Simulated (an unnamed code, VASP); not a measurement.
# One calculation of CdGa2O3, two programs

```
CELL_PARAMETERS angstrom
2.98486 1.72331 2.75356
-2.98486 1.72331 2.75356
0.00000 -3.44662 2.75356
ATOMIC_POSITIONS crystal
Cd 0.00000 0.00000 0.00000
Ga 0.67989 0.67989 0.67989
Ga 0.32011 0.32011 0.32011
O 0.00000 0.50000 0.00000
O 0.50000 0.00000 0.00000
O 0.00000 0.00000 0.50000
```

Change from the starting cell: species swapped into the Sc2AlCo3 type (R-3m, No. 166).

Alike in both runs: functional PBE; k mesh 12 × 12 × 12; occupations gaussian, width 0.1 eV; no spin polarisation.

The unnamed code relaxed the structure, and its values are those at the end. VASP's run is a single point on that final structure, the one shown.

```csv
,VASP,unnamed code
version,VASP 6.6.1,unnamed code
potentials or method,"VASP PAW PBE potentials, release 64 (Cd_sv_GW, Ga_d, O)","scalar-relativistic, plane waves, PAW"
plane-wave cutoff (eV),700,420
valence electrons in the cell,64,64
```

```csv
,VASP,unnamed code,unnamed code less VASP
gap on the k mesh at the Fermi level (eV),none,none,-
pressure (GPa),0.0,0.0,-0.07
rms of the force components (eV/Å),0.020,0.002,-0.0180
```

A gap of «none» marks a metal or a gap that the smearing closes. With one functional, cell and mesh, what is left measures potentials, basis and numerics.

How long it took:

- unnamed code: 130 s of wall time on 1 thread of an Intel Xeon at 2.7 GHz, started by `dft run input.yaml --threads 1 --pin off --max-ram 2560MiB --backend cpu --events-out ev --progress --plain --runs-dir out`.

Each time is that of a single run on a host shared with other jobs, which can slow it. The unnamed code's time covers its whole relaxation, of 4 steps. The unnamed code was a development build.
